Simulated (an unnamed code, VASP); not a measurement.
Two plane-wave programs on BaCd3Se4

INCAR

```
SYSTEM = BaCd3Se4
PREC = Accurate ; ENCUT = 600
EDIFF = 1E-7 ; ISMEAR = 0
SIGMA = 0.15 ; LREAL = .False.
LASPH = .True. ; NELM = 100
ALGO = Normal ; ISIF = 3
LWAVE = .False. ; LCHARG = .False.
GGA = PE ; IBRION = 2
NSW = 36 ; EDIFFG = -0.08
```

File KPOINTS:

```
Automatic mesh
0
Gamma
  2 2 2
  0 0 0
```

POSCAR

```
BaCd3Se4
1.0
    0.0000000000      4.4864803400      6.5012784600
    4.1732551800      0.0000000000      6.5012784600
    4.1732551800      4.4864803400      0.0000000000
Ba Cd Se
1 3 4
Direct
    0.0000000000      0.0000000000      0.0000000000
    0.5000000000      0.0000000000      0.0000000000
    0.0000000000      0.5000000000      0.5000000000
    0.5000000000      0.5000000000      0.5000000000
    0.7287179300      0.2712820700      0.7287179300
    0.2712820700      0.7287179300      0.2712820700
    0.5000000000      0.5000000000      0.0000000000
    0.0000000000      0.0000000000      0.5000000000
```

Input for the unnamed code:

```yaml
crystal:
  lattice:
    - [0.0, 4.48648034, 6.50127846]
    - [4.17325518, 0.0, 6.50127846]
    - [4.17325518, 4.48648034, 0.0]
  atoms:
    - { symbol: Ba, position: [0.0, 0.0, 0.0] }
    - { symbol: Cd, position: [0.5, 0.0, 0.0] }
    - { symbol: Cd, position: [0.0, 0.5, 0.5] }
    - { symbol: Cd, position: [0.5, 0.5, 0.5] }
    - { symbol: Se, position: [0.72871793, 0.27128207, 0.72871793] }
    - { symbol: Se, position: [0.27128207, 0.72871793, 0.27128207] }
    - { symbol: Se, position: [0.5, 0.5, 0.0] }
    - { symbol: Se, position: [0.0, 0.0, 0.5] }
basis:
  ecutwfc: 420
kpoints:
  mp_grid: { grid: [2, 2, 2] }
hamiltonian:
  xc: pbe
scf:
  occupations: { method: gaussian, width: 0.15 }
  lower_state_search: "off"
output:
  forces: true
  stress: true
  eigenvalues: true
relax:
  adjacent_minimum: "off"
  f_tol: 0.08
  max_steps: 16
  cell: { stress_tol: 0.8 }
```

Alike in both runs: task relaxation of cell and atoms; functional PBE; k mesh 2 × 2 × 2; occupations gaussian, width 0.15 eV; no spin polarisation.

```csv
,VASP,unnamed code
version,VASP 6.6.1,unnamed code
potentials or method,"VASP PAW PBE potentials, release 64 (Ba_sv, Cd, Se)","scalar-relativistic, plane waves, PAW"
plane-wave cutoff (eV),600,420
valence electrons in the cell,70,134
```

The unnamed code gave:

```
gap on the k mesh at the Fermi level, each at its own relaxed structure (eV)  : 0.45
relaxed volume (Å³/atom)                                                      : 44.30
relaxed length of the cell vector where the two differ most in proportion (Å) : 8.047
```

Task: Which values does VASP return?

Result: gap on the k mesh at the Fermi level, each at its own relaxed structure (eV): 0.43; relaxed volume (Å³/atom): 44.28; relaxed length of the cell vector where the two differ most in proportion (Å): 8.082.

VASP's potentials hold 70 valence electrons a cell and the unnamed code's 134, so a difference there can come from the potentials and not from the codes.

The k mesh is coarse, so the values compare programs but aren't converged. Neither program's run includes spin-orbit coupling. Noted on VASP's run: the volume moved by over 15 %.

Run times:

|  | unnamed code | VASP |
| --- | --- | --- |
| wall time | 40 s | not given |
| run on | 1 thread | 1 core |
| processor | AMD EPYC 9R45 (Zen 5) | Intel Xeon Platinum 8375C (Ice Lake) |
| launch command | `dft run input.yaml --threads 1 --pin off --max-ram 2560MiB --backend cpu --events-out ev --progress --plain --runs-dir out` | `mpirun -np 1 vasp_std > vasp.out` |

Each time is that of a single run on a shared host, so it is rough. The unnamed code's time covers its whole relaxation, of 10 steps. The unnamed code was a development build.
